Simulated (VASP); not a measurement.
Zn3AsN, 5 atoms in the cell. The structure is cubic, space group Pm-3m (No. 221). The conventional cell has a = 4.262 Å, b = 4.262 Å, c = 4.262 Å, α = 90.00°, β = 90.00°, γ = 90.00°. As (site symmetry m-3m) has 12 Zn at 3.01 Å and 8 N at 3.69 Å within 4.0 Å. Within 2.8 Å of N (site symmetry m-3m) lie 6 Zn at 2.13 Å. Within 2.8 Å of Zn (site symmetry 4/mmm) lie 2 N at 2.13 Å. 

```yaml
Program: VASP 6.6.1
Task: single point
Functional: PBEsol
Potentials_or_basis: VASP PAW PBE potentials, release 64 (As, N, Zn)
Cutoff: 600 eV
k_mesh: 4 × 4 × 4
Occupations: gaussian, width 0.05 eV
Spin: no spin polarisation
Dipole_correction: no
Further_INCAR_settings: ALGO = Normal; EDIFF = 1e-06; NBANDS = 31
```

Potentials or basis: VASP PAW PBE potentials, release 64 (As, N, Zn).

The run is started by

```sh
$ cat potpaw_PBE.64/As/POTCAR potpaw_PBE.64/N/POTCAR potpaw_PBE.64/Zn/POTCAR > POTCAR
$ mpirun -np 1 vasp_std > vasp.out
```

Hardware: 1 thread of AMD EPYC (Zen 3), on a shared host.

Task: Estimate the wall time of this run.

Result: Wall time 40 s on 1 thread of AMD EPYC (Zen 3), on a shared host, peak memory 0.19 GiB. Counts: scf iterations 15, k points 10.
